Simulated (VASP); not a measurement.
Here is a VASP 6.6.1 calculation.

INCAR

```
SYSTEM = CaGdAlO4
PREC = Accurate
ENCUT = 600
EDIFF = 1E-6
ISMEAR = 0
SIGMA = 0.02
LREAL = .False.
LASPH = .True.
NELM = 200
ALGO = Normal
ISIF = 2
LWAVE = .False.
LCHARG = .False.
ISPIN = 2
MAGMOM = 0 0 0 0 0 0 7.45 7.45 7.45 0 0 0 0 0 0 0 0 0 0 0 0
LORBIT = 11
LMAXMIX = 6
GGA = PS
NBANDS = 102
GGA_COMPAT = .False.
KPAR = 4
```

Contents of KPOINTS:

```
regular mesh
0
Gamma
  3 3 3
  0 0 0
```

Contents of POSCAR:

```
CaGdAlO4
1.0
   -3.6498833554     -3.6498833554      0.0000000000
   -1.8249416777     -1.8249416777      5.9155258877
   -7.2997667108      3.6498833554      0.0000000000
Al Ca Gd O
3 3 3 12
Direct
    0.6614207831      0.0133090646      0.6637483133
    0.3280870232      0.0133313754      0.3304183054
    0.9947803746      0.0133055174     -0.0029151335
    0.0240365531      0.2881526745      0.6637732831
    0.6906748906      0.2881505152      0.3304148575
    0.3573373128      0.2881473817      0.9970852480
    0.3089714069      0.7178644437      0.6637600815
    0.9758936335      0.7178622375      0.3304190023
    0.6426534895      0.7178652563      0.9971009057
    0.8354760117      0.6659410255      0.6637266501
    0.5016524507      0.6659454573      0.3303797050
    0.1681350485      0.6659490806      0.9970906419
    0.4983166919      0.3393356329      0.6637577459
    0.1650796319      0.3393471694      0.3304033846
    0.8318291025      0.3393411904     -0.0029480422
    0.0050465539      0.9927135507      0.4970669905
    0.6717575039      0.9926773223      0.1637711395
    0.3385301748      0.9924455895      0.8304155242
    0.8383622253      0.9927612973      0.8304204398
    0.5051100763      0.9925277160      0.4971023384
    0.1718054261      0.9926068174      0.1637310708
```

Potentials or basis: VASP PAW PBE potentials, release 64 (Al, Ca_sv, Gd, O).

The run is started by

```console
$ cat potpaw_PBE.64/Al/POTCAR potpaw_PBE.64/Ca_sv/POTCAR potpaw_PBE.64/Gd/POTCAR potpaw_PBE.64/O/POTCAR > POTCAR
$ mpirun -np 4 vasp_std > vasp.out
```

(1) What does it give for the site moments?

(2) What does it give for the largest force?

Answers

(1) Al -0.00; Ca +0.00; Gd +6.78; O -0.00, +0.00 (each value once) μB.

(2) 0.047 eV/Å.

Caveat: the k points lie up to 0.46 Å⁻¹ apart; the PAW data sets were made with another functional, which shifts forces and pressure a little.

The PBEsol single point behind this (21 atoms in its input) took 20 min (wall time) on 4 MPI ranks of Intel Xeon Platinum 8375C (Ice Lake). The host was shared with other jobs.
